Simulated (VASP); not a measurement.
Runs of VASP 6.6.1 on SnH2. It takes space group Fm-3m (No. 225, cubic). The conventional cell has a = 5.309 Å, b = 5.309 Å, c = 5.309 Å, α = 90.00°, β = 90.00°, γ = 90.00°. Sn (site symmetry m-3m) has 8 H at 2.30 Å within 3.0 Å. Within 3.0 Å of H (site symmetry -43m) lie 4 Sn at 2.30 Å and 6 H at 2.65 Å. 

```csv
level,k mesh,cutoff (eV),smearing,grid for exact exchange (PRECFOCK),share of exact exchange,screening parameter,gap on the mesh (eV),pressure (GPa)
PBEsol,6 × 6 × 6,500,fermi-dirac 0.02 eV,-,-,-,none,-1.1
HSE06,4 × 4 × 4,400,fermi-dirac 0.02 eV,Normal,0.25,0.2079 1/Å,none,-1.9
PBEsol,"6 × 6 × 6, shifted",500,fermi-dirac 0.02 eV,-,-,-,none,(a)
PBEsol,6 × 6 × 6,500,methfessel-paxton 0.2 eV,-,-,-,none,-1.1
```

Alike in all rows: task single point; potentials or basis VASP PAW PBE potentials, release 64 (Sn_d, H); no spin polarisation; cell as given.

Q: Estimate the missing entries.

A: (a) -0.9.

Caveats: some runs use coarse meshes; the structure was generated, so it needn't be the stable form of SnH2; the PAW data sets were made with another functional, which shifts forces and pressure a little; spin-orbit coupling is left out, which moves the levels of the heavy elements.

A k mesh can miss the band edges, and the runs leave out spin-orbit coupling on Sn.

A gap of «none» marks levels without a gap at the run's occupations.

Wall times with 3 atoms in the input: PBEsol single point (3 runs), 11 s to 3 min each; HSE06 single point, 4.4 min. They ran on one MPI rank of Intel Xeon (Emerald Rapids) or Intel Xeon 8481C. Launch command: `mpirun -np 1 vasp_std > vasp.out`. This isn't a like-for-like benchmark. The hosts were shared with other jobs.
